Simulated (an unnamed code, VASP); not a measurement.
# ScBPt3: VASP beside the unnamed code

```xyz
5
Lattice="4.3127 0.5185 0.5185 0.5185 4.3127 0.5185 0.5185 0.5185 4.3127" Properties=species:S:1:pos:R:3 pbc="T T T"
Sc    0.0000    0.0000    0.0000
B     2.6749    2.6749    2.6749
Pt    0.5185    2.4156    2.4156
Pt    2.4156    2.4156    0.5185
Pt    2.4156    0.5185    2.4156
```

Alike in both runs: task single point; functional PBE; k mesh 12 × 12 × 12; occupations gaussian, width 0.15 eV; no spin polarisation.

|  | VASP | unnamed code |
| --- | --- | --- |
| version | VASP 6.6.1 | unnamed code |
| potentials or method | VASP PAW PBE potentials, release 64 (Sc_sv, B, Pt) | scalar-relativistic, plane waves, PAW |
| plane-wave cutoff (eV) | 520 | 420 |
| valence electrons in the cell | 44 | 68 |

```tsv
	VASP	unnamed code	unnamed code less VASP
gap on the k mesh at the Fermi level (eV)	none	none	-
pressure (GPa)	9.6	9.6	0.00
traceless stress, the component that is largest in VASP (GPa)	-7.88	-7.86	+0.015
```

A gap of «none» marks a metal or a gap that the smearing closes. VASP's potentials hold 44 valence electrons a cell and the unnamed code's 68, so a difference there can come from the potentials and not from the codes.

Spin-orbit coupling is off throughout.

Cost of the runs:

- unnamed code: 26 s of wall time on 1 thread of an Arm Neoverse V1, started by `dft run input.yaml --threads 1 --pin off --max-ram 2560MiB --backend cpu --events-out ev --progress --plain --runs-dir out`.

Each time is that of a single run on a shared host, so it is rough. A time includes anything else that the run computed. The unnamed code was a development build. These times show the scale of the cost.
